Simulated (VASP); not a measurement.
Input of a VASP 6.6.1 run:

Contents of INCAR:

```
SYSTEM = MgF2
PREC = Accurate ; ENCUT = 600
EDIFF = 1E-6 ; ISMEAR = 0
SIGMA = 0.15 ; LREAL = .False.
LASPH = .True. ; NELM = 120
ALGO = Normal ; ISIF = 2
LWAVE = .False. ; LCHARG = .True.
GGA = PE ; LELF = .True.
LVHAR = .True. ; NBANDS = 15
GGA_COMPAT = .False.
```

The input KPOINTS:

```
regular mesh
0
Gamma
  5 5 5
  0 0 0
```

Contents of POSCAR:

```
MgF2
1.0
   -1.6502098495      1.6502098495      3.0488351472
    1.6502098495     -1.6502098495      3.0488351472
    1.6502098495      1.6502098495     -3.0488351472
Mg F
1 2
Direct
    0.5000000000      0.5000000000      0.0000000000
    0.1823918987      0.1823918987      0.0000000000
    0.8176081013      0.8176081013      0.0000000000
```

Potentials or basis: VASP PAW PBE potentials, release 64 (Mg, F).

The run is started by

```console
$ cat potpaw_PBE.64/Mg/POTCAR potpaw_PBE.64/F/POTCAR > POTCAR
$ mpirun -np 1 vasp_std > vasp.out
```

**Question.** Estimate the pressure.

**Answer.** -0.5 GPa.

**Question.** Predict the band gap on the k mesh.

**Answer.** 3.69 eV, indirect (least direct gap 4.28 eV).

**Question.** Predict the largest force.

**Answer.** 0.014 eV/Å.

Forces in eV/Å, atoms in the order of the input:
```
Mg   0.000  0.000  0.000
F    0.000  0.000 -0.014
F    0.000  0.000  0.014
```

Caveat: the k points lie up to 0.54 Å⁻¹ apart. A k mesh can miss the band edges.

The PBE single point behind this (3 atoms in its input) needed 18 s (wall time) on one MPI rank of Intel Xeon Platinum 8375C (Ice Lake). The host was shared with other jobs.
